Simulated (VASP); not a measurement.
Wanted: the native input for a VASP 6.6.1 run.

| Quantity | Value |
| --- | --- |
| Task | single point |
| Functional | PBEsol |
| Potentials or basis | VASP PAW PBE potentials, release 64 (Sr_sv) |
| Cutoff | 520 eV |
| k mesh | 11 × 11 × 6 |
| Occupations | fermi-dirac, width 0.05 eV |
| Spin | no spin polarisation |
| Dipole correction | no |
| Further INCAR settings | ALGO = Normal; EDIFF = 1e-07; NBANDS = 17 |

The structure of Sr lies in POSCAR:

```
Sr
1.0
    4.1616852561      0.0000000000      0.0000000000
   -2.0808426280      3.6041251543      0.0000000000
    0.0000000000      0.0000000000      6.8256866148
Sr
2
Direct
    0.3333333333      0.6666666667      0.2500000000
    0.6666666667      0.3333333333      0.7500000000
```

This isn't the form of Sr at room conditions, which is fcc.

The input as run:

INCAR

```
ALGO     = Normal         # electronic algorithm
EDIFF    = 1E-7           # SCF threshold, eV
ENCUT    = 520            # plane-wave cutoff, eV
GGA      = PS             # functional
ISIF     = 2              # what is computed and relaxed
ISMEAR   = -1             # smearing method
LASPH    = True           # aspherical terms in the spheres
LCHARG   = False          # write CHGCAR
LREAL    = False          # projectors in reciprocal space
LWAVE    = False          # write WAVECAR
NBANDS   = 17             # bands
NELM     = 100            # most SCF steps
PREC     = Accurate       # precision mode
SIGMA    = 0.05           # smearing width, eV
```

KPOINTS

```
k-points
0
Gamma
  11 11 6
```

Potentials or basis: VASP PAW PBE potentials, release 64 (Sr_sv).

The run is started by

```sh
$ cat potpaw_PBE.64/Sr_sv/POTCAR > POTCAR
$ mpirun -np 1 vasp_std > vasp.out
```

It gave:

* Pressure: 0.3 GPa
* Band gap on the k mesh: zero (bands 10 and 11 overlap by 0.10 eV)

Caveat: the PAW data sets were made with another functional, which shifts forces and pressure a little.

Wall time 64 s on 1 thread of Intel(R) Xeon(R) Processor (Emerald Rapids) (shared host), peak memory 0.27 GiB.
